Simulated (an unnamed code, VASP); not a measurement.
This is a calculation of CdS for VASP 6.6.1.

Contents of INCAR:

```
  ALGO = Normal
  EDIFF = 1E-6
  ENCUT = 520
  GGA = RP
  ISIF = 2
  ISMEAR = -1
  IVDW = 12
  LASPH = T
  LCHARG = T
  LELF = T
  LREAL = F
  LVHAR = T
  LWAVE = F
  NBANDS = 26
  NELM = 100
  PREC = Accurate
  SIGMA = 0.05
```

File KPOINTS:

```
k-points
0
Gamma
  7 7 4
```

The input POSCAR:

```
CdS
1.0
    4.0939120434      0.0000000000      0.0000000000
   -2.0469560217      3.5454318304      0.0000000000
    0.0000000000      0.0000000000      6.6459482979
Cd S
2 2
Direct
    0.6666666667      0.3333333333      0.5000000000
    0.3333333333      0.6666666667      0.0000000000
    0.6666666667      0.3333333333      0.8750000000
    0.3333333333      0.6666666667      0.3750000000
```

Potentials or basis: VASP PAW PBE potentials, release 64 (Cd, S).

Run with:

```console
$ cat potpaw_PBE.64/Cd/POTCAR potpaw_PBE.64/S/POTCAR > POTCAR
$ mpirun -np 1 vasp_std > vasp.out
```

Task: Translate it to the unnamed code. Potentials there: unnamed-code PAW.

Result: As run (the cutoff follows the program's own potentials):

input.yaml

```yaml
crystal:
  lattice:
    - [4.0939120434, 0.0, 0.0]
    - [-2.0469560217, 3.5454318304, 0.0]
    - [0.0, 0.0, 6.6459482979]
  atoms:
    - { symbol: Cd, position: [0.6666666667, 0.3333333333, 0.5] }
    - { symbol: Cd, position: [0.3333333333, 0.6666666667, 0.0] }
    - { symbol: S, position: [0.6666666667, 0.3333333333, 0.875] }
    - { symbol: S, position: [0.3333333333, 0.6666666667, 0.375] }
hamiltonian:
  xc: rpbe
  pseudopotentials: { kind: paw }
  dispersion: d3bj
kpoints:
  mp_grid: { grid: [7, 7, 4] }
scf:
  occupations: { method: fermi_dirac, width: 0.05 }
output:
  forces: true
  stress: true
  eigenvalues: true
```

Potentials or basis: unnamed-code PAW.

Launch:

```console
$ dft run input.yaml --threads 2 --pin off --max-ram 5120MiB --backend cpu --events-out ev --progress --plain --runs-dir out
```

Both were run:

|  | VASP | unnamed code | unnamed code less VASP |
| --- | --- | --- | --- |
| gap on the k mesh at the Fermi level (eV) | 1.48 | 1.48 | -0.004 |
| least direct gap on the mesh (eV) | 1.48 | 1.48 | -0.004 |
| pressure (GPa) | -1.8 | -2.2 | -0.39 |
| traceless stress, the component that is largest in VASP (GPa) | 0.35 | 0.33 | -0.016 |
| rms of the force components (eV/Å) | 0.058 | 0.057 | -0.0007 |

VASP's potentials were made for PBE, not for RPBE. Atom by atom the forces differ by 0.001 eV/Å (rms over components). VASP's potentials hold 36 valence electrons a cell and the unnamed code's 52, so a difference there can come from the potentials and not from the codes.

Noted on the unnamed code's run: odd divisions of the mesh miss points on the zone boundary, where band edges often lie, so the gap on the mesh can be too wide.

Time and hardware:

|  | VASP | unnamed code |
| --- | --- | --- |
| wall time | not given | 3.3 s |
| run on | 1 core | 2 threads |
| processor | Intel Xeon Platinum 8259CL (Skylake/Cascade Lake) | Arm Neoverse V1 |
| launch command | `mpirun -np 1 vasp_std > vasp.out` | `dft run input.yaml --threads 2 --pin off --max-ram 5120MiB --backend cpu --events-out ev --progress --plain --runs-dir out` |

Each run was timed once on a host shared with other jobs, which can slow it. A time includes anything else that the run computed. The unnamed code was a development build. These times show the scale of the cost.
